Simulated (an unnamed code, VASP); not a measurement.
## One calculation of Ti12Si, two programs

INCAR

```
SYSTEM = Ti12Si
  PREC = Accurate
  ENCUT = 520
  EDIFF = 1E-7
  ISMEAR = 0
  SIGMA = 0.1
  LREAL = .False.
  LASPH = .True.
  NELM = 60
  ALGO = Normal
  ISIF = 2
  LWAVE = .False.
  LCHARG = .False.
  LDIPOL = .True.
  IDIPOL = 3
  DIPOL = 0.5 0.5 0.307
  GGA = PE
  IVDW = 12
  NBANDS = 86
```

Contents of KPOINTS:

```
regular mesh
0
Gamma
  6 6 1
  0 0 0
```

POSCAR

```
Ti12Si
1.0
    5.7099611434      0.0000000000      0.0000000000
   -2.8549805717      4.9449714048      0.0000000000
    0.0000000000      0.0000000000     21.5932633302
Ti Si
12 1
Direct
    0.3333333333      0.1666666667      0.1852429593
    0.3333333333      0.6666666667      0.1852429593
    0.8333333333      0.1666666667      0.1852429593
    0.8333333333      0.6666666667      0.1852429593
    0.1666666667      0.3333333333      0.2894365806
    0.1666666667      0.8333333333      0.2894365806
    0.6666666667      0.3333333333      0.2894365806
    0.6666666667      0.8333333333      0.2894365806
    0.0000000000      0.0000000000      0.3933293083
    0.0000000000      0.5000000000      0.3933293083
    0.5000000000      0.0000000000      0.3933293083
    0.5000000000      0.5000000000      0.3933293083
    0.0000000000      0.2500000000      0.5229993798
```

Input for the unnamed code:

```yaml
crystal:
  lattice:
    - [5.7099611434, 0.0, 0.0]
    - [-2.8549805717, 4.9449714048, 0.0]
    - [0.0, 0.0, 21.5932633302]
  atoms:
    - { symbol: Ti, position: [0.3333333333, 0.1666666667, 0.1852429593] }
    - { symbol: Ti, position: [0.3333333333, 0.6666666667, 0.1852429593] }
    - { symbol: Ti, position: [0.8333333333, 0.1666666667, 0.1852429593] }
    - { symbol: Ti, position: [0.8333333333, 0.6666666667, 0.1852429593] }
    - { symbol: Ti, position: [0.1666666667, 0.3333333333, 0.2894365806] }
    - { symbol: Ti, position: [0.1666666667, 0.8333333333, 0.2894365806] }
    - { symbol: Ti, position: [0.6666666667, 0.3333333333, 0.2894365806] }
    - { symbol: Ti, position: [0.6666666667, 0.8333333333, 0.2894365806] }
    - { symbol: Ti, position: [0.0, 0.0, 0.3933293083] }
    - { symbol: Ti, position: [0.0, 0.5, 0.3933293083] }
    - { symbol: Ti, position: [0.5, 0.0, 0.3933293083] }
    - { symbol: Ti, position: [0.5, 0.5, 0.3933293083] }
    - { symbol: Si, position: [0.0, 0.25, 0.5229993798] }
basis:
  ecutwfc: 420
kpoints:
  mp_grid: { grid: [6, 6, 1] }
hamiltonian:
  xc: pbe
  pseudopotentials: { kind: paw, paw: { folder: soft_1 } }
  dispersion: d3bj
scf:
  occupations: { method: gaussian, width: 0.1 }
output:
  forces: true
  eigenvalues: true
efield:
  axis: 3
  dipole_correction: true
  ramp_width: 0.04
```

Alike in both runs: task single point; functional PBE; dispersion D3(BJ); k mesh 6 × 6 × 1; occupations gaussian, width 0.1 eV; no spin polarisation.

|  | VASP | unnamed code |
| --- | --- | --- |
| version | VASP 6.6.1 | unnamed code |
| potentials or method | VASP PAW PBE potentials, release 64 (Ti_sv, Si) | scalar-relativistic, plane waves, PAW |
| plane-wave cutoff (eV) | 520 | 420 |
| valence electrons in the cell | 148 | 148 |

```csv
,VASP,unnamed code,unnamed code less VASP
gap on the k mesh at the Fermi level (eV),none,none,-
rms of the force components (eV/Å),0.504,0.504,+0.0004
```

Atom by atom the forces differ by 0.007 eV/Å (rms over components). A gap of «none» marks a metal or a gap that the smearing closes.

How long it took:

|  | unnamed code | VASP |
| --- | --- | --- |
| wall time | 14 s | not given |
| run on | 2 threads | 1 core |
| processor | AMD EPYC 9R45 (Zen 5) | Intel Xeon 8259CL |
| launch command | `dft run input.yaml --threads 2 --pin off --max-ram 6144MiB --backend cpu --events-out ev --progress --plain --runs-dir out` | `mpirun -np 1 vasp_std > vasp.out` |

Each run was timed once on a host shared with other jobs, which can slow it. A run may also have computed things that aren't shown. The unnamed code was a development build.
